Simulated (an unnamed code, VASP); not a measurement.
# One calculation of GaCo, two programs

File INCAR:

```
SYSTEM = GaCo
PREC = Accurate
ENCUT = 520
EDIFF = 1E-6
ISMEAR = 0
SIGMA = 0.1
LREAL = .FALSE.
LASPH = .TRUE.
NELM = 150
ALGO = Normal
ISIF = 2
LWAVE = .FALSE.
LCHARG = .TRUE.
ISPIN = 2
MAGMOM = -0.01 0.18
LORBIT = 11
LMAXMIX = 4
GGA = PE
LELF = .TRUE.
LVHAR = .TRUE.
NBANDS = 22
```

File KPOINTS:

```
regular mesh
0
G
  14 14 14
  0 0 0
```

Contents of POSCAR:

```
GaCo
1.0
    2.8526537090      0.0000000000      0.0000000000
    0.0000000000      2.8526537090      0.0000000000
    0.0000000000      0.0000000000      2.8526537090
Ga Co
1 1
Direct
    0.5000000000      0.5000000000      0.5000000000
    0.0000000000      0.0000000000      0.0000000000
```

Input for the unnamed code:

```yaml
crystal:
  lattice:
    - [2.852653709, 0.0, 0.0]
    - [0.0, 2.852653709, 0.0]
    - [0.0, 0.0, 2.852653709]
  atoms:
    - { symbol: Ga, position: [0.5, 0.5, 0.5], spin: -0.01 }
    - { symbol: Co, position: [0.0, 0.0, 0.0], spin: 0.18 }
basis:
  ecutwfc: 420
kpoints:
  mp_grid: { grid: [14, 14, 14] }
hamiltonian:
  xc: pbe
scf:
  occupations: { method: gaussian, width: 0.1 }
output:
  forces: true
  stress: true
  eigenvalues: true
  populations: true
  write_density: true
  write_potential: true
  elf: true
  volumetric_format: npy
magnetization:
  spin_polarized: true
```

Alike in both runs: task single point; functional PBE; k mesh 14 × 14 × 14; occupations gaussian, width 0.1 eV; collinear spin.

|  | VASP | unnamed code |
| --- | --- | --- |
| version | VASP 6.6.1 | unnamed code |
| potentials or method | VASP PAW PBE potentials, release 64 (Ga_d, Co) | scalar-relativistic, plane waves, PAW |
| plane-wave cutoff (eV) | 520 | 420 |
| valence electrons in the cell | 22 | 30 |

VASP gave:

* gap on the k mesh at the Fermi level (eV): none
* pressure (GPa): 5.9
* net moment per atom (μB): 0.01
* size of the moment on the site where the two differ most (μB): 0.03

**Question.** What did the unnamed code give for the same quantities?

**Answer.** gap on the k mesh at the Fermi level (eV): none; pressure (GPa): 5.7; net moment per atom (μB): 0.00; size of the moment on the site where the two differ most (μB): 0.00.

Site moments also hang on the region over which each program counts them. A gap of «none» marks a metal or a gap that the smearing closes. With one functional, cell and mesh, what is left measures potentials, basis and numerics. VASP's potentials hold 22 valence electrons a cell and the unnamed code's 30, so a difference there can come from the potentials and not from the codes. The unnamed code's warnings: seeded moment not kept.

Time and hardware:

- unnamed code: 36 s of wall time on 1 thread (processor not recorded), started by `dft run input.yaml --threads 1 --pin off --max-ram 2560MiB --backend cpu --events-out ev --progress --plain --runs-dir out`.

Each run was timed once on a host shared with other jobs, which can slow it. A run may also have computed things that aren't shown. The unnamed code was a development build. These times show the scale of the cost.
